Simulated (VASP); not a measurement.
# ZrB2: relaxation of cell and atoms with PBE

Crystal: ZrB2.

```
Zr B
1.0
     3.08000    0.00000    0.00000
    -1.54000    2.66736    0.00000
     0.00000    0.00000    7.50000
Zr B
2 4
Direct
  0.33333 0.66667 0.25000
  0.66667 0.33333 0.75000
  0.66667 0.33333 0.45200
  0.33333 0.66667 0.54800
  0.33333 0.66667 0.95200
  0.66667 0.33333 0.04800
```

| Quantity | Value |
| --- | --- |
| Program | VASP 6.6.1 |
| Task | relaxation of cell and atoms |
| Functional | PBE |
| Potentials or basis | VASP PAW PBE potentials, release 64 (Zr_sv, B) |
| Cutoff | 500 eV |
| k mesh | 6 × 6 × 2 |
| Occupations | gaussian, width 0.2 eV |
| Spin | no spin polarisation |
| Dipole correction | no |
| Further INCAR settings | ALGO = Normal; EDIFF = 1e-07; IBRION = 2; EDIFFG = -0.08; NSW = 36; ISIF = 3 |

```
Relaxed volume                        : 11.63 Å³/atom
Relaxed cell                          : a = 3.065 Å, b = 3.065 Å, c = 8.579 Å, α = 90.00°, β = 90.00°, γ = 120.00°
Space group after relaxing (to 0.1 Å) : P6_3/mmc (No. 194)
Energy gained by relaxing             : 443.8 meV/atom
Ionic steps                           : 7
Pressure after relaxing               : 0.7 GPa
Largest force after relaxing          : 0.077 eV/Å
Band gap on the k mesh                : zero (bands 18 and 19 overlap by 0.92 eV)
```

Forces in eV/Å, atoms in the order of the input:
```
Zr   0.000  0.000  0.000
Zr   0.000  0.000  0.000
B    0.000  0.000  0.077
B    0.000  0.000 -0.077
B    0.000  0.000  0.077
B    0.000  0.000 -0.077
```

Stress tensor (GPa, compression positive):
```
1.04 0.00 0.00
0.00 1.04 0.00
0.00 0.00 0.05
```

The path:
```tsv
step	energy change (eV)	largest force (eV/Å)	pressure (GPa)	volume (Å³)
1	0.0000	2.5518	37.71	61.62
2	-1.2619	0.8148	-24.03	85.19
3	-2.2468	1.2547	-8.38	74.58
4	-2.2507	1.2887	-7.17	74.03
5	-2.6436	0.3593	-1.44	70.71
6	-2.6629	0.1029	0.50	69.89
7	-2.6629	0.0769	0.71	69.80
```

Final structure:
```
CELL_PARAMETERS angstrom
3.06526 0.00000 0.00000
-1.53263 2.65459 0.00000
0.00000 0.00000 8.57864
ATOMIC_POSITIONS crystal
Zr 0.33333 0.66667 0.25000
Zr 0.66667 0.33333 0.75000
B 0.66667 0.33333 0.47234
B 0.33333 0.66667 0.52766
B 0.33333 0.66667 0.97234
B 0.66667 0.33333 0.02766
```

Levels at points of the mesh, in eV from the Fermi level:
```csv
k point,band 14,band 15,band 16,band 17,band 18,band 19,band 20,band 21,band 22
"(0.00, 0.00, 0.00)",-1.34,0.46,0.46,0.49,0.49,1.18,1.18,2.73,2.73
"(0.50, 0.00, 0.00)",-2.26,-1.88,-1.55,-1.10,-0.85,-0.43,0.50,2.87,4.92
"(0.00, 0.00, 0.50)",-1.66,0.43,0.43,0.43,0.43,1.82,1.82,1.82,1.82
"(0.50, 0.00, 0.50)",-2.86,-1.92,-1.92,-1.46,-1.46,0.78,0.78,4.26,4.26
```

Wall time 2.5 min on 1 thread of AMD EPYC (Zen 3), on a shared host, peak memory 0.15 GiB.

Caveat: the k points lie up to 0.39 Å⁻¹ apart in the final cell, too coarse for converged energies and pressures of a metal; the relaxation stopped at a loose force limit of 0.08 eV/Å, so its end isn't a converged minimum.
